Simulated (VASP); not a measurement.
Here is a VASP 6.6.1 calculation.

The input INCAR:

```
ALGO     = Normal         # electronic algorithm
DIPOL    = 0.5 0.5 0.644
EDIFF    = 1E-6           # SCF threshold, eV
ENCUT    = 420            # plane-wave cutoff, eV
GGA      = PE             # functional
GGA_COMPAT= F            
IDIPOL   = 3            
ISIF     = 2              # what is computed and relaxed
ISMEAR   = 0              # smearing method
IVDW     = 12             # dispersion correction
LASPH    = T              # aspherical terms in the spheres
LCHARG   = F              # write CHGCAR
LDIPOL   = T            
LREAL    = F              # projectors in reciprocal space
LWAVE    = F              # write WAVECAR
NBANDS   = 11             # bands
NELM     = 120            # most SCF steps
NELMDL   = -8           
PREC     = Accurate       # precision mode
SIGMA    = 0.04           # smearing width, eV
```

Contents of KPOINTS:

```
k-points
0
Gamma
  12 12 1
```

The input POSCAR:

```
BAs
1.0
    3.3751401849      0.0000000000      0.0000000000
   -1.6875700924      2.9229571414      0.0000000000
    0.0000000000      0.0000000000     21.0600000000
B As
1 1
Direct
    0.3333333333      0.6666666667      0.6451215506
    0.0000000000      0.0000000000      0.6436374956
```

Potentials or basis: VASP PAW PBE potentials, release 64 (B, As).

The run is started by

```console
$ cat potpaw_PBE.64/B/POTCAR potpaw_PBE.64/As/POTCAR > POTCAR
$ mpirun -np 1 vasp_std > vasp.out
```

(1) Predict the band gap on the k mesh.

(2) Predict the dispersion energy per atom.

(3) Predict the largest force.

## Answers

(1) 0.75 eV.

(2) -0.131 eV.

(3) 0.035 eV/Å.

Time and hardware: the PBE+D3(BJ) single point behind this (2 atoms in its input) took 63 s of wall time on one MPI rank of AMD EPYC 7R43 (Zen 3). The host was shared with other jobs, which can slow a run.
